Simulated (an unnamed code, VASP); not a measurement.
**AlN: VASP beside the unnamed code**

Contents of POSCAR:

```
AlN
1.0
    3.1110021516      0.0000000000      0.0000000000
   -1.5555010758      2.6942068945      0.0000000000
    0.0000000000      0.0000000000      4.9780000000
Al N
2 2
Direct
    0.3333333333      0.6666666667      0.0000000000
    0.6666666667      0.3333333333      0.5000000000
    0.2219833102      0.4439666204      0.3850000000
    0.6666666667      0.3333333333      0.8850000000
```

Contents of INCAR.step1:

```
SYSTEM = AlN
PREC     = Accurate       ! precision mode
ENCUT    = 520            ! plane-wave cutoff, eV
ISMEAR   = 0              ! smearing method
SIGMA    = 0.05           ! smearing width, eV
LREAL    = .False.        ! projectors in reciprocal space
LASPH    = .True.         ! aspherical terms in the spheres
NELM     = 100            ! most SCF steps
NBANDS   = 16             ! bands
GGA      = PE             ! functional
ALGO     = Normal         ! electronic algorithm
EDIFF    = 1E-4           ! SCF threshold, eV
LWAVE    = .True.         ! write WAVECAR
LCHARG   = .False.        ! write CHGCAR
```

The input INCAR.step2:

```
SYSTEM = AlN
PREC     = Accurate       ! precision mode
ENCUT    = 520            ! plane-wave cutoff, eV
EDIFF    = 1E-6           ! SCF threshold, eV
ISMEAR   = 0              ! smearing method
SIGMA    = 0.05           ! smearing width, eV
LREAL    = .False.        ! projectors in reciprocal space
LASPH    = .True.         ! aspherical terms in the spheres
NELM     = 100            ! most SCF steps
ALGO     = Normal         ! electronic algorithm
ISIF     = 2              ! what is computed and relaxed
LWAVE    = .False.        ! write WAVECAR
LCHARG   = .False.        ! write CHGCAR
METAGGA  = R2SCAN         ! meta-GGA
LMIXTAU  = .True.       
NBANDS   = 16             ! bands
ISTART   = 1
```

The input KPOINTS:

```
Automatic mesh
0
Gamma
  12 12 6
  0 0 0
```

Input for the unnamed code:

```yaml
crystal:
  lattice:
    - [3.1110021516, 0.0, 0.0]
    - [-1.5555010758, 2.6942068945, 0.0]
    - [0.0, 0.0, 4.978]
  atoms:
    - { symbol: Al, position: [0.3333333333, 0.6666666667, 0.0] }
    - { symbol: Al, position: [0.6666666667, 0.3333333333, 0.5] }
    - { symbol: "N", position: [0.2219833102, 0.4439666204, 0.385] }
    - { symbol: "N", position: [0.6666666667, 0.3333333333, 0.885] }
basis:
  ecutwfc: 500
kpoints:
  mp_grid: { grid: [12, 12, 6] }
hamiltonian:
  xc: r2scan
scf:
  occupations: { method: gaussian, width: 0.05 }
output:
  forces: true
  stress: true
  eigenvalues: true
```

Alike in both runs: task single point; functional r2SCAN; k mesh 12 × 12 × 6; occupations gaussian, width 0.05 eV; no spin polarisation.

```csv
,VASP,unnamed code
version,VASP 6.6.1,unnamed code
potentials or method,"VASP PAW PBE potentials, release 64 (Al, N)","scalar-relativistic, plane waves, PAW"
plane-wave cutoff (eV),520,500
valence electrons in the cell,16,16
```

VASP gave:

| Item | Value |
| --- | --- |
| gap on the k mesh at the Fermi level (eV) | 3.42 |
| least direct gap on the mesh (eV) | 3.42 |
| pressure (GPa) | 11.4 |
| traceless stress, the component that is largest in VASP (GPa) | 27.70 |
| rms of the force components (eV/Å) | 1.711 |

Question: Which values does the unnamed code return?

Answer: gap on the k mesh at the Fermi level (eV): 3.41; least direct gap on the mesh (eV): 3.41; pressure (GPa): 11.5; traceless stress, the component that is largest in VASP (GPa): 27.14; rms of the force components (eV/Å): 1.684.

VASP's potentials were made for PBE, not for r2SCAN. Atom by atom the forces differ by 0.028 eV/Å (rms over components). With one functional, cell and mesh, what is left measures potentials, basis and numerics.

Run times:

|  | VASP | unnamed code |
| --- | --- | --- |
| wall time | not given | 21 s |
| run on | 1 core | 1 thread |
| processor | Intel Xeon 8259CL | Intel Xeon Platinum 8259CL (Skylake/Cascade Lake) |
| launch command | `mpirun -np 1 vasp_std > vasp.out` | `dft run input.yaml --threads 1 --pin off --max-ram 2560MiB --backend cpu --events-out ev --progress --plain --runs-dir out` |

Each run was timed once on a host shared with other jobs, which can slow it. A time includes anything else that the run computed. The unnamed code was a development build.
